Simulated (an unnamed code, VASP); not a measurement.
# Two plane-wave programs on SnO

File INCAR:

```
PREC = Accurate
ENCUT = 520
EDIFF = 1E-7
ISMEAR = 0
SIGMA = 0.15
LREAL = F
LASPH = T
NELM = 100
ALGO = Normal
ISIF = 2
LWAVE = F
LCHARG = F
NBANDS = 28
```

Contents of KPOINTS:

```
regular mesh
0
Gamma
  10 10 8
```

The input POSCAR:

```
SnO
1.0
    3.7668771934      0.0000000000      0.0000000000
    0.0000000000      3.7668771934      0.0000000000
    0.0000000000      0.0000000000      5.0277000000
Sn O
2 2
Direct
    0.0000000000      0.5000000000      0.2457459271
    0.5000000000      0.0000000000      0.7542540729
    0.0000000000      0.0000000000      0.0000000000
    0.5000000000      0.5000000000      0.0000000000
```

Input for the unnamed code:

```yaml
crystal:
  lattice:
    - [3.7668771934, 0.0, 0.0]
    - [0.0, 3.7668771934, 0.0]
    - [0.0, 0.0, 5.0277]
  atoms:
    - { symbol: Sn, position: [0.0, 0.5, 0.2457459271] }
    - { symbol: Sn, position: [0.5, 0.0, 0.7542540729] }
    - { symbol: O, position: [0.0, 0.0, 0.0] }
    - { symbol: O, position: [0.5, 0.5, 0.0] }
basis:
  ecutwfc: 520.0
kpoints:
  mp_grid: { grid: [10, 10, 8] }
hamiltonian:
  xc: lda
scf:
  occupations: { method: gaussian, width: 0.15 }
output:
  forces: true
  stress: true
  eigenvalues: true
```

Alike in both runs: task single point; functional LDA; k mesh 10 × 10 × 8; occupations gaussian, width 0.15 eV; no spin polarisation.

|  | VASP | unnamed code |
| --- | --- | --- |
| version | VASP 6.6.1 | unnamed code |
| potentials or method | VASP PAW LDA potentials, release 64 (Sn_d, O) | scalar-relativistic, plane waves, PAW |
| plane-wave cutoff (eV) | 520 | 520 |
| valence electrons in the cell | 40 | 40 |

The unnamed code gave:

| Property | Result |
| --- | --- |
| gap on the k mesh at the Fermi level (eV) | none |
| pressure (GPa) | -6.2 |
| traceless stress, the component that is largest in VASP (GPa) | -3.52 |
| rms of the force components (eV/Å) | 0.601 |

Problem. Estimate VASP's values.

Solution. gap on the k mesh at the Fermi level (eV): none; pressure (GPa): -5.9; traceless stress, the component that is largest in VASP (GPa): -3.48; rms of the force components (eV/Å): 0.558.

LDA's correlation is that of Perdew and Zunger in VASP and of Perdew and Wang (1992) in the unnamed code. Atom by atom the forces differ by 0.043 eV/Å (rms over components). A gap of «none» marks a metal or a gap that the smearing closes.

How long it took:

- unnamed code: 6.3 s of wall time on 1 thread of an Intel Xeon 6975P-C (Granite Rapids), started by `dft run input.yaml --threads 1 --pin off --max-ram 2048MiB --backend cpu --events-out ev --progress --plain --runs-dir out`.

Each run was timed once on a host shared with other jobs, which can slow it. A run may also have computed things that aren't shown. The unnamed code was a development build. These times show the scale of the cost.
